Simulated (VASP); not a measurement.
A run of VASP 6.6.1 is set up as follows.

INCAR

```
  PREC = Accurate
  ENCUT = 600
  EDIFF = 1E-6
  ISMEAR = -1
  SIGMA = 0.2
  LREAL = False
  LASPH = True
  NELM = 120
  ALGO = Normal
  ISIF = 2
  LWAVE = False
  LCHARG = False
  GGA = CA
  NBANDS = 10
  GGA_COMPAT = False
```

Contents of KPOINTS:

```
Automatic mesh
0
Gamma
  16 16 16
```

Contents of POSCAR:

```
Fe
1.0
   -1.3498227879      1.3498227879      1.3498227879
    1.3498227879     -1.3498227879      1.3498227879
    1.3498227879      1.3498227879     -1.3498227879
Fe
1
Direct
    0.0000000000      0.0000000000      0.0000000000
```

Potentials or basis: VASP PAW LDA potentials, release 64 (Fe).

Run with:

```bash
$ cat potpaw_LDA.64/Fe/POTCAR > POTCAR
$ mpirun -np 1 vasp_std > vasp.out
```

(1) Predict the pressure.

(2) Predict the band gap on the k mesh.

## Answers

(1) 2.4 GPa.

(2) zero (band 4 reaches 8.52 eV, above the bottom of band 5 at 6.23 eV).

Caveat: the run has no spin polarisation.

Timing: the LDA single point behind this took 6.5 s of wall time on one MPI rank of Intel Xeon 6975P-C (Granite Rapids). The host was shared, so the time is rough.
